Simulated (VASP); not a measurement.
# NiGe3O4 (P1) in VASP: a series of runs

Runs on NiGe3O4. Level: PBE. Tasks: single point.

Program: VASP 6.6.1. These are calculated values, not measurements. Logs are shortened: lines on timing, memory, paths and dates and some standing lists are left out, and cuts for length are marked.

### 1 The cell of the first run

The typed cell holds 8 atoms: a = 4.824 Å, b = 5.289 Å, c = 5.313 Å, α = 93.13°, β = 94.54°, γ = 97.72°.

### 2 Single point, PBE

File INCAR:

```
ALGO = Normal
EDIFF = 1E-6
ENCUT = 600
GGA = PE
GGA_COMPAT = F
ISIF = 2
ISMEAR = 0
LASPH = T
LCHARG = T
LELF = T
LREAL = F
LVHAR = T
LWAVE = F
NBANDS = 48
NELM = 120
PREC = Accurate
SIGMA = 0.1
```

File KPOINTS:

```
k-points
0
Gamma
  4 4 4
```

File POSCAR:

```
NiGe3O4
1.0
    4.8236129612      0.0000000000      0.0000000000
   -0.7104618538      5.2410109016      0.0000000000
   -0.4206347641     -0.3497267747      5.2845760458
Ni Ge O
1 3 4
Direct
    0.9650214822      0.0051217890      0.0281837750
    0.2292499691      0.4819026751      0.9710558080
    0.6968117414      0.4984405872      0.3587094745
    0.2182569839      0.9388378211      0.5636363323
    0.0241310848      0.7218704404      0.8187869410
    0.9577379729      0.3317194732      0.1884737913
    0.0517015999      0.1945168954      0.7514833637
    0.8970891657      0.8275903186      0.3196705142
```

Potentials or basis: VASP PAW PBE potentials, release 64 (Ni, Ge_d, O).

The run is started by

```console
cat potpaw_PBE.64/Ni/POTCAR potpaw_PBE.64/Ge_d/POTCAR potpaw_PBE.64/O/POTCAR > POTCAR
mpirun -np 1 vasp_std > vasp.out
```

OUTCAR:

```text
EDIFF = 1E-6
   ENCUT = 600
   GGA = PE
   ISIF = 2
   ISMEAR = 0
   LASPH = T
   LREAL = F
   NELM = 120
   PREC = Accurate

 ion  position               nearest neighbor table
   1  0.965  0.005  0.028-   7 1.87   8 1.88   5 1.88   6 1.89   2 2.71   4 2.86
   2  0.229  0.482  0.971-   5 1.89   7 1.92   6 1.93   1 2.71   3 2.92
   3  0.697  0.498  0.359-   6 1.89   8 1.90   2 2.92
   4  0.218  0.939  0.564-   7 1.93   8 1.94   5 2.03   1 2.86
   5  0.024  0.722  0.819-   1 1.88   2 1.89   4 2.03
   6  0.958  0.332  0.188-   1 1.89   3 1.89   2 1.93
   7  0.052  0.195  0.751-   1 1.87   2 1.92   4 1.93
   8  0.897  0.828  0.320-   1 1.88   3 1.90   4 1.94

  LATTYP: Found a triclinic cell.
 ALAT       =     9.3439804455
 B/A-ratio  =     1.2855288829
 C/A-ratio  =     0.5660270990
 COS(alpha) =     0.0056482904
 COS(beta)  =     0.6043298797
 COS(gamma) =     0.7676887410

  Lattice vectors:

 A1 = (  -5.9547095791,   4.8912841269,   5.2845760458)
 A2 = (  -5.6648824894,  -0.6994535494,  10.5691520916)
 A3 = (  -0.7104618538,   5.2410109016,   0.0000000000)

Analysis of symmetry for initial positions (statically):
=====================================================================
 Subroutine PRICEL returns:
 Original cell was already a primitive cell.

 Routine SETGRP: Setting up the symmetry group for a
 triclinic supercell.

 Subroutine GETGRP returns: Found  1 space group operations
 (whereof  1 operations were pure point group operations)
 out of a pool of  2 trial point group operations.

The static configuration has the point symmetry C_1 .

Analysis of symmetry for dynamics (positions and initial velocities):
=====================================================================
 Subroutine PRICEL returns:
 Original cell was already a primitive cell.

 Routine SETGRP: Setting up the symmetry group for a
 triclinic supercell.

 Subroutine GETGRP returns: Found  1 space group operations
 (whereof  1 operations were pure point group operations)
 out of a pool of  2 trial point group operations.

The dynamic configuration has the point symmetry C_1 .

 Subroutine INISYM returns: Found  1 space group operations
 (whereof  1 operations are pure point group operations),
 and found     1 'primitive' translations

----------------------------------------------------------------------------------------

                                     Primitive cell

  volume of cell :     133.5973

  direct lattice vectors                    reciprocal lattice vectors
     4.823612961  0.000000000  0.000000000     0.207313482  0.028103037  0.018361292
    -0.710461854  5.241010902  0.000000000     0.000000000  0.190802885  0.012627101
    -0.420634764 -0.349726775  5.284576046     0.000000000  0.000000000  0.189229938

  length of vectors
     4.823612961  5.288946144  5.312813417     0.210013803  0.191220252  0.189229938

  position of ions in fractional coordinates (direct lattice)
     0.965021482  0.005121789  0.028183775
     0.229249969  0.481902675  0.971055808
     0.696811741  0.498440587  0.358709475
     0.218256984  0.938837821  0.563636332
     0.024131085  0.721870440  0.818786941
     0.957737973  0.331719473  0.188473791
     0.051701600  0.194516895  0.751483364
     0.897089166  0.827590319  0.319670514

  ion indices of the primitive-cell ions
   primitive index   ion index
                 1           1
                 2           2
                 3           3
                 4           4
                 5           5
                 6           6
                 7           7
                 8           8

----------------------------------------------------------------------------------------

 KPOINTS: k-points

Automatic generation of k-mesh.
 Grid dimensions read from file:
 generate k-points for:    4    4    4

 Generating k-lattice:

  Cartesian coordinates                     Fractional coordinates (reciprocal lattice)
     0.051828371  0.007025759  0.004590323     0.250000000  0.000000000  0.000000000
     0.000000000  0.047700721  0.003156775     0.000000000  0.250000000  0.000000000
     0.000000000  0.000000000  0.047307485     0.000000000  0.000000000  0.250000000

  Length of vectors
     0.052503451  0.047805063  0.047307485

  Shift w.r.t. Gamma in fractional coordinates (k-lattice)
     0.000000000  0.000000000  0.000000000

 Subroutine IBZKPT returns following result:
 ===========================================

 Found     36 irreducible k-points:

 Following reciprocal coordinates:
            Coordinates               Weight
  0.000000  0.000000  0.000000      1.000000
  0.250000  0.000000 -0.000000      2.000000
  0.500000  0.000000 -0.000000      1.000000
  0.000000  0.250000  0.000000      2.000000
  0.250000  0.250000 -0.000000      2.000000
  0.500000  0.250000  0.000000      2.000000
[... 16 lines left out ...]
  0.000000 -0.250000  0.250000      2.000000
  0.250000 -0.250000  0.250000      2.000000
 [... further k-points ...]
   k-points           NKPTS =     36   k-points in BZ     NKDIM =     36   number of bands    NBANDS=     48
   number of dos      NEDOS =    301   number of ions     NIONS =      8
   total plane-waves  NPLWV =  70560
   dimension x,y,z NGX =    40 NGY =   42 NGZ =   42
   dimension x,y,z NGXF=    80 NGYF=   84 NGZF=   84
   ions per type =               1   3   4
   NGX,Y,Z   is equivalent  to a cutoff of  13.79, 13.20, 13.14 a.u.
   NGXF,Y,Z  is equivalent  to a cutoff of  27.57, 26.40, 26.28 a.u.
 SYSTEM =  unknown system
   PREC   = accura    normal or accurate (medium, high low for compatibility)
   ISTART =      0    job   : 0-new  1-cont  2-samecut
   ICHARG =      2    charge: 1-file 2-atom 10-const
   ISPIN  =      1    spin polarized calculation?
   LNONCOLLINEAR =      F non collinear calculations
   LSORBIT =      F    spin-orbit coupling
   LASPH  =      T    aspherical Exc in radial PAW
   ENCUT  =  600.0 eV  44.10 Ry    6.64 a.u.   9.63 10.56 10.61*2*pi/ulx,y,z
   NELM   =    120;   NELMIN=  2; NELMDL= -5     # of ELM steps
   EDIFF  = 0.1E-05   stopping-criterion for ELM
   LREAL  =      F    real-space projection
   EDIFFG = 0.1E-04   stopping-criterion for IOM
   NSW    =      0    number of steps for IOM
   IBRION =     -1    ionic relax: 0-MD 1-quasi-New 2-CG
   NFREE  =      0    steps in history (QN), initial steepest desc. (CG)
   ISIF   =      2    stress and relaxation
   ISYM   =      2    0-nonsym 1-usesym 2-fastsym
   POTIM  = 0.5000    time-step for ionic-motion
   TEBEG  =    0.0;   TEEND  =   0.0 temperature during run
   PSTRESS=    0.0 pullay stress
   NELECT =      76.0000    total number of electrons
   NUPDOWN=      -1.0000    fix difference up-down
   EMIN   =  10.00;   EMAX   =-10.00  energy-range for DOS
   EFERMI =   0.00;   METHOD = LEGACY
   ISMEAR =     0;   SIGMA  =   0.10  broadening in eV -4-tet -1-fermi 0-gaus
   EFERMI_NEDOS =   21; number of points for ismear=-14 and -15
   IALGO  =     38    algorithm
   IMIX   =      4    mixing-type and parameters
     AMIX     =   0.40;   BMIX     =  1.00
     AMIX_MAG =   1.60;   BMIX_MAG =  1.00
  volume/ion in A,a.u.               =      16.70       112.69
  Fermi-wavevector in a.u.,A,eV,Ry     =   1.356480  2.563376 25.035246  1.840039
  Thomas-Fermi vector in A             =   2.483480
   LORBIT       =      0    0 simple, 1 ext, 2 COOP (PROOUT), +10 PAW based schemes
   GGA     = PE    functional components
   LHFCALC =     F    Hartree Fock is set to
   AEXX    =    0.0000 exact exchange contribution
   IVDW    =     0    specifies the selected vdW correction
   LEPSILON=     F    determine dielectric tensor
   LRPA    =     F    only Hartree local field effects (RPA)
 non-spin polarized calculation
 Gauss-broadening in eV      SIGMA  =   0.10
  energy-cutoff  :      600.00
  volume of cell :      133.60
 maximum number of plane-waves:      4474
 NGX is ok and might be reduce to    40

 number of electron      76.0000025 magnetization

 Free energy of the ion-electron system (eV)
  ---------------------------------------------------
  ext. energy  EPLUGINS =         0.00000000
  ---------------------------------------------------
  free energy    TOTEN  =       -46.85646379 eV

  energy without entropy =      -46.85644514  energy(sigma->0) =      -46.85645446

 E-fermi :   3.1146     XC(G=0):  -9.4239

 val. band max:        2.8959486157   @ k =   0.0000   0.5000   0.0000
 cond. band min:       3.3284414967   @ k =   0.5000   0.5000   0.5000
 fundamental gap:      0.4324928810
 Fermi energy:         3.1145551928

 k-point     1 :       0.0000    0.0000    0.0000
  band No.  band energies     occupation
      1     -21.6276      2.00000
      2     -21.5957      2.00000
      3     -21.5753      2.00000
      4     -21.5355      2.00000
      5     -21.5114      2.00000
      6     -21.4762      2.00000
[... 40 lines left out ...]
     47       9.6308      0.00000
     48      10.2404      0.00000

 k-point     2 :       0.2500    0.0000   -0.0000
  band No.  band energies     occupation
      1     -21.6235      2.00000
      2     -21.5945      2.00000
      3     -21.5764      2.00000
      4     -21.5369      2.00000
      5     -21.5119      2.00000
      6     -21.4765      2.00000
[... 40 lines left out ...]
     47       9.5320      0.00000
     48      10.1013      0.00000

 k-point     3 :       0.5000    0.0000   -0.0000
  band No.  band energies     occupation
      1     -21.6192      2.00000
      2     -21.5922      2.00000
      3     -21.5787      2.00000
      4     -21.5386      2.00000
      5     -21.5124      2.00000
      6     -21.4768      2.00000
[... 40 lines left out ...]
     47       8.9853      0.00000
     48       9.9685      0.00000

 k-point     4 :       0.0000    0.2500    0.0000
  band No.  band energies     occupation
      1     -21.6286      2.00000
      2     -21.5932      2.00000
      3     -21.5747      2.00000
      4     -21.5353      2.00000
      5     -21.5113      2.00000
      6     -21.4766      2.00000
[... 958 lines left out ...]
     47      10.2823      0.00000
     48      10.5871      0.00000

 k-point    23 :       0.0000   -0.2500    0.2500
  band No.  band energies     occupation
      1     -21.6268      2.00000
      2     -21.5922      2.00000
      3     -21.5761      2.00000
      4     -21.5364      2.00000
      5     -21.5119      2.00000
      6     -21.4764      2.00000
[... 40 lines left out ...]
     47       9.5236      0.00000
     48      10.4441      0.00000

 k-point    24 :       0.2500   -0.2500    0.2500
  band No.  band energies     occupation
      1     -21.6235      2.00000
      2     -21.5903      2.00000
      3     -21.5775      2.00000
      4     -21.5375      2.00000
      5     -21.5121      2.00000
      6     -21.4766      2.00000
[... 40 lines left out ...]
     47       9.7839      0.00000
     48      10.9017      0.00000

 [... further k-points ...]

------------------------ aborting loop because EDIFF is reached ----------------------------------------

  FORCE on cell =-STRESS in cart. coord.  units (eV):
  Direction    XX          YY          ZZ          XY          YZ          ZX
  --------------------------------------------------------------------------------------
  -------------------------------------------------------------------------------------
  Total        0.0560748      0.1113479      0.1101597     -0.0926290      0.0048103     -0.1206116
  in kB        0.6724815      1.3353497      1.3210993     -1.1108617      0.0576874     -1.4464451
  external PRESSURE =       1.1096435 kB  Pullay stress =       0.0000000 kB

 VOLUME and BASIS-vectors are now :
 -----------------------------------------------------------------------------
  energy-cutoff  :      600.00
  volume of cell :      133.60
      direct lattice vectors                 reciprocal lattice vectors
     4.823612961  0.000000000  0.000000000     0.207313482  0.028103037  0.018361292
    -0.710461854  5.241010902  0.000000000     0.000000000  0.190802885  0.012627101
    -0.420634764 -0.349726775  5.284576046     0.000000000  0.000000000  0.189229938

 POSITION                                       TOTAL-FORCE (eV/Angst)
 -----------------------------------------------------------------------------------
      4.63940      0.01699      0.14894        -0.026630     -0.032897      0.027043
      0.35498      2.18605      5.13162         0.039579      0.013228      0.019197
      2.85614      2.48688      1.89563        -0.037770     -0.018730      0.014094
      0.14869      4.72334      2.97858         0.057730      0.001715     -0.012787
     -0.74087      3.49698      4.32694        -0.000422     -0.025641     -0.019093
      4.30480      1.67263      0.99600         0.002074      0.040013      0.017365
     -0.20491      0.75665      3.97127        -0.018259      0.041920     -0.054942
      3.60478      4.22561      1.68932        -0.016303     -0.019608      0.009123
 -----------------------------------------------------------------------------------
    total drift:                                0.000355     -0.001598      0.002005

  FREE ENERGIE OF THE ION-ELECTRON SYSTEM (eV)
  ---------------------------------------------------
  free  energy   TOTEN  =       -46.8564637856 eV

  energy  without entropy=      -46.8564451395  energy(sigma->0) =      -46.85645446
```

It took 5.7 min on 1 thread of Oxide Virtual Turin-like, shared host; peak memory 0.36 GiB.

What came out:

```yaml
Free_energy: -46.8565 eV
Pressure: 0.1 GPa
Largest_force: 0.071 eV/Å
Band_gap_on_the_k_mesh: 0.43 eV (least direct gap 0.58 eV)
```

Forces on the atoms (eV/Å):
```
Ni  -0.027 -0.033  0.027
Ge   0.040  0.013  0.019
Ge  -0.038 -0.019  0.014
Ge   0.058  0.002 -0.013
O    0.000 -0.026 -0.019
O    0.002  0.040  0.017
O   -0.018  0.042 -0.055
O   -0.016 -0.020  0.009
```

Levels at points of the mesh, in eV from the valence-band top:
```tsv
k point	band 35	band 36	band 37	band 38	band 39	band 40	band 41	band 42
(0.00, 0.00, 0.00)	-0.86	-0.58	-0.46	-0.17	1.33	1.70	2.45	3.94
(0.50, 0.00, 0.00)	-1.10	-0.59	-0.54	-0.45	1.25	2.69	2.93	3.33
(0.00, 0.50, 0.00)	-0.83	-0.52	-0.39	0.00	0.81	2.14	3.23	3.80
(0.50, 0.50, 0.00)	-0.74	-0.51	-0.43	-0.24	0.89	2.77	3.19	3.40
(0.00, 0.00, 0.50)	-0.97	-0.47	-0.42	-0.20	1.01	2.67	3.26	3.53
(0.50, 0.00, 0.50)	-0.77	-0.49	-0.37	-0.16	0.95	2.33	3.09	3.21
(0.00, 0.50, 0.50)	-0.86	-0.79	-0.53	-0.39	1.01	2.65	2.87	3.57
(0.50, 0.50, 0.50)	-0.87	-0.53	-0.27	-0.15	0.43	2.58	3.07	3.40
```

Caveat: the run has no spin polarisation.

### 3 Single point, PBE

File INCAR:

```
SYSTEM = NiGe3O4
ALGO     = Normal         ! electronic algorithm
EDIFF    = 1E-6           ! SCF threshold, eV
ENCUT    = 600            ! plane-wave cutoff, eV
GGA      = PE             ! functional
GGA_COMPAT= .FALSE.      
ISIF     = 2              ! what is computed and relaxed
ISMEAR   = 0              ! smearing method
LASPH    = .TRUE.         ! aspherical terms in the spheres
LCHARG   = .FALSE.        ! write CHGCAR
LREAL    = .FALSE.        ! projectors in reciprocal space
LWAVE    = .FALSE.        ! write WAVECAR
NBANDS   = 48             ! bands
NELM     = 120            ! most SCF steps
PREC     = Accurate       ! precision mode
SIGMA    = 0.1            ! smearing width, eV
```

File KPOINTS:

```
k-points
0
G
  4 4 4
  0 0 0
```

File POSCAR:

```
NiGe3O4
1.0
    4.8233680190     -0.0388919811     -0.0161426550
   -0.7528036732      5.2402145714     -0.0028044978
   -0.4354112213     -0.3510997301      5.2889915872
Ni Ge O
1 3 4
Direct
    0.9648778465      0.0042992545      0.0278662213
    0.2284532815      0.4839788284      0.9722165392
    0.6962630865      0.4949832463      0.3575164070
    0.2204378717      0.9423850635      0.5659841253
    0.0254485930      0.7227947437      0.8192830540
    0.9549192470      0.3306611251      0.1868284553
    0.0507415583      0.1948249014      0.7511209311
    0.8988585153      0.8260728370      0.3191842668
```

Potentials or basis: VASP PAW PBE potentials, release 64 (Ni, Ge_d, O).

The run is started by

```console
cat potpaw_PBE.64/Ni/POTCAR potpaw_PBE.64/Ge_d/POTCAR potpaw_PBE.64/O/POTCAR > POTCAR
mpirun -np 1 vasp_std > vasp.out
```

It took 3.6 min on 1 thread of Oxide Virtual Turin-like, shared host; peak memory 0.35 GiB.

Results (log left out):

```
Free energy            : -46.8578 eV
Pressure               : 0.1 GPa
Largest force          : 0.054 eV/Å
Band gap on the k mesh : 0.44 eV (least direct gap 0.58 eV)
```

Forces in eV/Å, atoms in the order of the input:
```
Ni  -0.036 -0.017  0.023
Ge   0.039  0.013  0.013
Ge  -0.038 -0.012  0.011
Ge   0.038  0.006 -0.028
O    0.001 -0.046 -0.010
O    0.007  0.035  0.013
O   -0.009  0.034 -0.041
O   -0.002 -0.013  0.019
```

Stress tensor (GPa, compression positive):
```
 0.02 -0.02 -0.11
-0.02  0.11  0.03
-0.11  0.03  0.08
```

Levels at points of the mesh, in eV from the valence-band top:
```
           k point  band 34  band 35  band 36  band 37  band 38  band 39  band 40  band 41  band 42  band 43
(0.00, 0.00, 0.00)    -1.01    -0.86    -0.58    -0.45    -0.17     1.33     1.73     2.47     3.95     4.92
(0.50, 0.00, 0.00)    -1.29    -1.10    -0.59    -0.53    -0.45     1.25     2.74     2.94     3.32     4.51
(0.00, 0.50, 0.00)    -1.30    -0.83    -0.51    -0.39     0.00     0.81     2.15     3.22     3.81     4.34
(0.50, 0.50, 0.00)    -1.37    -0.72    -0.50    -0.42    -0.23     0.89     2.83     3.20     3.40     4.12
(0.00, 0.00, 0.50)    -1.39    -0.96    -0.46    -0.41    -0.19     1.01     2.68     3.24     3.53     4.16
(0.50, 0.00, 0.50)    -1.60    -0.76    -0.49    -0.37    -0.16     0.94     2.33     3.09     3.21     4.54
(0.00, 0.50, 0.50)    -1.80    -0.86    -0.78    -0.52    -0.39     1.02     2.64     2.88     3.58     5.00
(0.50, 0.50, 0.50)    -1.22    -0.87    -0.53    -0.26    -0.14     0.44     2.55     3.08     3.44     4.43
```

Caveat: the run has no spin polarisation. A k mesh can miss the band edges.
